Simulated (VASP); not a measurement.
# SiC (F-43m) in VASP: notebook

Runs on SiC. Level: PBE. Tasks: single point.

All numbers are computed with VASP 6.6.1; they aren't measurements. Logs are shortened: lines on timing, memory, paths and dates and some standing lists are left out, and cuts for length are marked.

### Step 1. The cell of the first run

The structure is cubic, space group F-43m (No. 216). The conventional cell has a = 4.380 Å, b = 4.380 Å, c = 4.380 Å, α = 90.00°, β = 90.00°, γ = 90.00°. Within 2.5 Å of Si (site symmetry -43m) lie 4 C at 1.90 Å. C (site symmetry -43m) has 4 Si at 1.90 Å within 2.5 Å.

### Step 2. Single point, PBE

File INCAR:

```
ALGO = Normal ; EDIFF = 1E-6
ENCUT = 600 ; GGA = PE
GGA_COMPAT = False ; ISIF = 2
ISMEAR = -1 ; LASPH = True
LCHARG = False ; LREAL = False
LWAVE = False ; NBANDS = 11
NELM = 120 ; PREC = Accurate
SIGMA = 0.01
```

File KPOINTS:

```
k-points
0
Gamma
  11 11 11
```

File POSCAR:

```
SiC
1.0
    0.0000000000      2.1898524993      2.1898524993
    2.1898524993      0.0000000000      2.1898524993
    2.1898524993      2.1898524993      0.0000000000
Si C
1 1
Direct
    0.7500000000      0.7500000000      0.7500000000
    0.0000000000      0.0000000000      0.0000000000
```

Potentials or basis: VASP PAW PBE potentials, release 64 (Si, C).

Started as:

```bash
cat potpaw_PBE.64/Si/POTCAR potpaw_PBE.64/C/POTCAR > POTCAR
mpirun -np 1 vasp_std > vasp.out
```

OUTCAR:

```text
EDIFF = 1E-6
   ENCUT = 600
   GGA = PE
   ISIF = 2
   ISMEAR = -1
   LASPH = True
   LREAL = False
   NELM = 120
   PREC = Accurate

 ion  position               nearest neighbor table
   1  0.750  0.750  0.750-   2 1.90   2 1.90   2 1.90   2 1.90
   2  0.000  0.000  0.000-   1 1.90   1 1.90   1 1.90   1 1.90

  LATTYP: Found a face centered cubic cell.
 ALAT       =     4.3797049986

  Lattice vectors:

 A1 = (   0.0000000000,   2.1898524993,   2.1898524993)
 A2 = (   2.1898524993,   0.0000000000,   2.1898524993)
 A3 = (   2.1898524993,   2.1898524993,   0.0000000000)

Analysis of symmetry for initial positions (statically):
=====================================================================
 Subroutine PRICEL returns:
 Original cell was already a primitive cell.

 Routine SETGRP: Setting up the symmetry group for a
 face centered cubic supercell.

 Subroutine GETGRP returns: Found 24 space group operations
 (whereof 24 operations were pure point group operations)
 out of a pool of 48 trial point group operations.

The static configuration has the point symmetry T_d .

Analysis of symmetry for dynamics (positions and initial velocities):
=====================================================================
 Subroutine PRICEL returns:
 Original cell was already a primitive cell.

 Routine SETGRP: Setting up the symmetry group for a
 face centered cubic supercell.

 Subroutine GETGRP returns: Found 24 space group operations
 (whereof 24 operations were pure point group operations)
 out of a pool of 48 trial point group operations.

The dynamic configuration has the point symmetry T_d .

 Subroutine INISYM returns: Found 24 space group operations
 (whereof 24 operations are pure point group operations),
 and found     1 'primitive' translations

----------------------------------------------------------------------------------------

                                     Primitive cell

  volume of cell :      21.0027

  direct lattice vectors                    reciprocal lattice vectors
     0.000000000  2.189852499  2.189852499    -0.228325880  0.228325880  0.228325880
     2.189852499  0.000000000  2.189852499     0.228325880 -0.228325880  0.228325880
     2.189852499  2.189852499  0.000000000     0.228325880  0.228325880 -0.228325880

  length of vectors
     3.096919104  3.096919104  3.096919104     0.395472026  0.395472026  0.395472026

  position of ions in fractional coordinates (direct lattice)
     0.750000000  0.750000000  0.750000000
     0.000000000  0.000000000  0.000000000

  ion indices of the primitive-cell ions
   primitive index   ion index
                 1           1
                 2           2

----------------------------------------------------------------------------------------

 KPOINTS: k-points

Automatic generation of k-mesh.
 Grid dimensions read from file:
 generate k-points for:   11   11   11

 Generating k-lattice:

  Cartesian coordinates                     Fractional coordinates (reciprocal lattice)
    -0.020756898  0.020756898  0.020756898     0.090909091  0.000000000  0.000000000
     0.020756898 -0.020756898  0.020756898     0.000000000  0.090909091  0.000000000
     0.020756898  0.020756898 -0.020756898     0.000000000  0.000000000  0.090909091

  Length of vectors
     0.035952002  0.035952002  0.035952002

  Shift w.r.t. Gamma in fractional coordinates (k-lattice)
     0.000000000  0.000000000  0.000000000

 Subroutine IBZKPT returns following result:
 ===========================================

 Found     56 irreducible k-points:

 Following reciprocal coordinates:
            Coordinates               Weight
  0.000000  0.000000  0.000000      1.000000
  0.090909  0.000000  0.000000      8.000000
  0.181818  0.000000  0.000000      8.000000
  0.272727  0.000000  0.000000      8.000000
  0.363636  0.000000  0.000000      8.000000
  0.454545  0.000000  0.000000      8.000000
[... 16 lines left out ...]
 -0.272727  0.181818  0.000000     24.000000
 -0.181818  0.181818  0.000000     12.000000
 [... further k-points ...]
   k-points           NKPTS =     56   k-points in BZ     NKDIM =     56   number of bands    NBANDS=     11
   number of dos      NEDOS =    301   number of ions     NIONS =      2
   total plane-waves  NPLWV =  21952
   dimension x,y,z NGX =    28 NGY =   28 NGZ =   28
   dimension x,y,z NGXF=    56 NGYF=   56 NGZF=   56
   ions per type =               1   1
   NGX,Y,Z   is equivalent  to a cutoff of  15.03, 15.03, 15.03 a.u.
   NGXF,Y,Z  is equivalent  to a cutoff of  30.06, 30.06, 30.06 a.u.
 SYSTEM =  unknown system
   PREC   = accura    normal or accurate (medium, high low for compatibility)
   ISTART =      0    job   : 0-new  1-cont  2-samecut
   ICHARG =      2    charge: 1-file 2-atom 10-const
   ISPIN  =      1    spin polarized calculation?
   LNONCOLLINEAR =      F non collinear calculations
   LSORBIT =      F    spin-orbit coupling
   LASPH  =      T    aspherical Exc in radial PAW
   ENCUT  =  600.0 eV  44.10 Ry    6.64 a.u.   6.19  6.19  6.19*2*pi/ulx,y,z
   NELM   =    120;   NELMIN=  2; NELMDL= -5     # of ELM steps
   EDIFF  = 0.1E-05   stopping-criterion for ELM
   LREAL  =      F    real-space projection
   EDIFFG = 0.1E-04   stopping-criterion for IOM
   NSW    =      0    number of steps for IOM
   IBRION =     -1    ionic relax: 0-MD 1-quasi-New 2-CG
   NFREE  =      0    steps in history (QN), initial steepest desc. (CG)
   ISIF   =      2    stress and relaxation
   ISYM   =      2    0-nonsym 1-usesym 2-fastsym
   POTIM  = 0.5000    time-step for ionic-motion
   TEBEG  =    0.0;   TEEND  =   0.0 temperature during run
   PSTRESS=    0.0 pullay stress
   NELECT =       8.0000    total number of electrons
   NUPDOWN=      -1.0000    fix difference up-down
   EMIN   =  10.00;   EMAX   =-10.00  energy-range for DOS
   EFERMI =   0.00;   METHOD = LEGACY
   ISMEAR =    -1;   SIGMA  =   0.01  broadening in eV -4-tet -1-fermi 0-gaus
   EFERMI_NEDOS =   21; number of points for ismear=-14 and -15
   IALGO  =     38    algorithm
   IMIX   =      4    mixing-type and parameters
     AMIX     =   0.40;   BMIX     =  1.00
     AMIX_MAG =   1.60;   BMIX_MAG =  1.00
  volume/ion in A,a.u.               =      10.50        70.87
  Fermi-wavevector in a.u.,A,eV,Ry     =   1.186716  2.242567 19.161000  1.408294
  Thomas-Fermi vector in A             =   2.322882
   LORBIT       =      0    0 simple, 1 ext, 2 COOP (PROOUT), +10 PAW based schemes
   GGA     = PE    functional components
   LHFCALC =     F    Hartree Fock is set to
   AEXX    =    0.0000 exact exchange contribution
   IVDW    =     0    specifies the selected vdW correction
   LEPSILON=     F    determine dielectric tensor
   LRPA    =     F    only Hartree local field effects (RPA)
 non-spin polarized calculation
  energy-cutoff  :      600.00
  volume of cell :       21.00
 maximum number of plane-waves:       725
 NGX is ok and might be reduce to    28

 number of electron       8.0000000 magnetization

 Free energy of the ion-electron system (eV)
  ---------------------------------------------------
  ext. energy  EPLUGINS =         0.00000000
  ---------------------------------------------------
  free energy    TOTEN  =       -15.06227220 eV

  energy without entropy =      -15.06227220  energy(sigma->0) =      -15.06227220

 E-fermi :   8.1265     XC(G=0): -11.2913

 val. band max:        7.9397514764   @ k =   0.0000   0.0000   0.0000
 cond. band min:       9.4065486088   @ k =   0.4545   0.4545   0.0000
 fundamental gap:      1.4667971324
 Fermi energy:         8.1265228292

 k-point     1 :       0.0000    0.0000    0.0000
  band No.  band energies     occupation
      1      -7.3468      2.00000
      2       7.9398      2.00000
      3       7.9398      2.00000
      4       7.9398      2.00000
      5      13.9987      0.00000
      6      15.1451      0.00000
      7      15.1451      0.00000
      8      15.1451      0.00000
      9      22.3605      0.00000
     10      22.3605      0.00000
     11      24.1906      0.00000

 k-point     2 :       0.0909    0.0000    0.0000
  band No.  band energies     occupation
      1      -7.1871      2.00000
      2       7.0904      2.00000
      3       7.8283      2.00000
      4       7.8283      2.00000
      5      14.2699      0.00000
      6      15.3322      0.00000
      7      15.3489      0.00000
      8      15.3489      0.00000
      9      21.5342      0.00000
     10      21.5342      0.00000
     11      24.1552      0.00000

 k-point     3 :       0.1818    0.0000    0.0000
  band No.  band energies     occupation
      1      -6.7140      2.00000
      2       5.2413      2.00000
      3       7.5614      2.00000
      4       7.5614      2.00000
      5      14.0882      0.00000
      6      15.7080      0.00000
      7      15.7080      0.00000
      8      16.3517      0.00000
      9      20.7889      0.00000
     10      20.7889      0.00000
     11      23.3570      0.00000

 k-point     4 :       0.2727    0.0000    0.0000
  band No.  band energies     occupation
      1      -5.9499      2.00000
      2       3.1531      2.00000
      3       7.2653      2.00000
      4       7.2653      2.00000
      5      13.7058      0.00000
      6      15.7118      0.00000
      7      15.7118      0.00000
      8      17.3727      0.00000
      9      21.2023      0.00000
     10      21.2023      0.00000
     11      22.9093      0.00000

 k-point     5 :       0.3636    0.0000    0.0000
  band No.  band energies     occupation
      1      -4.9620      2.00000
      2       1.1888      2.00000
      3       7.0322      2.00000
      4       7.0322      2.00000
      5      13.4102      0.00000
      6      15.3938      0.00000
      7      15.3938      0.00000
      8      17.8413      0.00000
      9      22.6961      0.00000
     10      22.6961      0.00000
     11      23.2301      0.00000
[... 211 lines left out ...]
 k-point    21 :      -0.4545    0.1818    0.0000
  band No.  band energies     occupation
      1      -3.3938      2.00000
      2       0.0089      2.00000
      3       4.7425      2.00000
      4       6.2144      2.00000
      5      12.6733      0.00000
      6      15.8257      0.00000
      7      16.7834      0.00000
      8      18.8167      0.00000
      9      21.9063      0.00000
     10      24.1570      0.00000
     11      26.2817      0.00000

 k-point    22 :      -0.3636    0.1818    0.0000
  band No.  band energies     occupation
      1      -3.8085      2.00000
      2       0.5825      2.00000
      3       4.4975      2.00000
      4       6.5647      2.00000
      5      13.1755      0.00000
      6      15.7819      0.00000
      7      16.5038      0.00000
      8      18.7749      0.00000
      9      21.9159      0.00000
     10      22.7960      0.00000
     11      26.2911      0.00000

 k-point    23 :      -0.2727    0.1818    0.0000
  band No.  band energies     occupation
      1      -4.7917      2.00000
      2       2.1150      2.00000
      3       4.5588      2.00000
      4       7.0181      2.00000
      5      13.9228      0.00000
      6      15.8147      0.00000
      7      16.3390      0.00000
      8      17.6890      0.00000
      9      20.1001      0.00000
     10      23.4230      0.00000
     11      26.5378      0.00000

 k-point    24 :      -0.1818    0.1818    0.0000
  band No.  band energies     occupation
      1      -5.6945      2.00000
      2       3.6361      2.00000
      3       5.1752      2.00000
      4       7.4491      2.00000
      5      14.7095      0.00000
      6      15.5748      0.00000
      7      16.0422      0.00000
      8      16.8355      0.00000
      9      19.2920      0.00000
     10      22.8015      0.00000
     11      26.7049      0.00000

 [... further k-points ...]
[... 5 lines left out ...]
  --------------------------------------------------------------------------------------
  -------------------------------------------------------------------------------------
  Total       -0.0234995     -0.0234995     -0.0234995     -0.0000000     -0.0000000      0.0000000
  in kB       -1.7926463     -1.7926463     -1.7926463     -0.0000000     -0.0000000      0.0000000
  external PRESSURE =      -1.7926463 kB  Pullay stress =       0.0000000 kB

 VOLUME and BASIS-vectors are now :
 -----------------------------------------------------------------------------
  energy-cutoff  :      600.00
  volume of cell :       21.00
      direct lattice vectors                 reciprocal lattice vectors
     0.000000000  2.189852499  2.189852499    -0.228325880  0.228325880  0.228325880
     2.189852499  0.000000000  2.189852499     0.228325880 -0.228325880  0.228325880
     2.189852499  2.189852499  0.000000000     0.228325880  0.228325880 -0.228325880

 POSITION                                       TOTAL-FORCE (eV/Angst)
 -----------------------------------------------------------------------------------
      3.28478      3.28478      3.28478        -0.000000     -0.000000     -0.000000
      0.00000      0.00000      0.00000         0.000000      0.000000      0.000000
 -----------------------------------------------------------------------------------
    total drift:                               -0.000000     -0.000000     -0.000000

  FREE ENERGIE OF THE ION-ELECTRON SYSTEM (eV)
  ---------------------------------------------------
  free  energy   TOTEN  =       -15.0622721951 eV

  energy  without entropy=      -15.0622721951  energy(sigma->0) =      -15.06227220
```

Run time: 15 s. Hardware: 1 thread of Intel Xeon 8481C, shared host; peak memory 0.16 GiB.

Results:

- Free energy: -15.0623 eV
- Pressure: -0.2 GPa
- Band gap on the k mesh: 1.47 eV (least direct gap 4.58 eV)

Levels at points of the mesh, in eV from the valence-band top:
```csv
k point,band 2,band 3,band 4,band 5,band 6,band 7
"(0.00, 0.00, 0.00)",0.00,0.00,0.00,6.06,7.21,7.21
```

Caveat: an odd mesh through Γ misses points on the zone boundary, where band edges can lie.

[end of part 1 of 2]
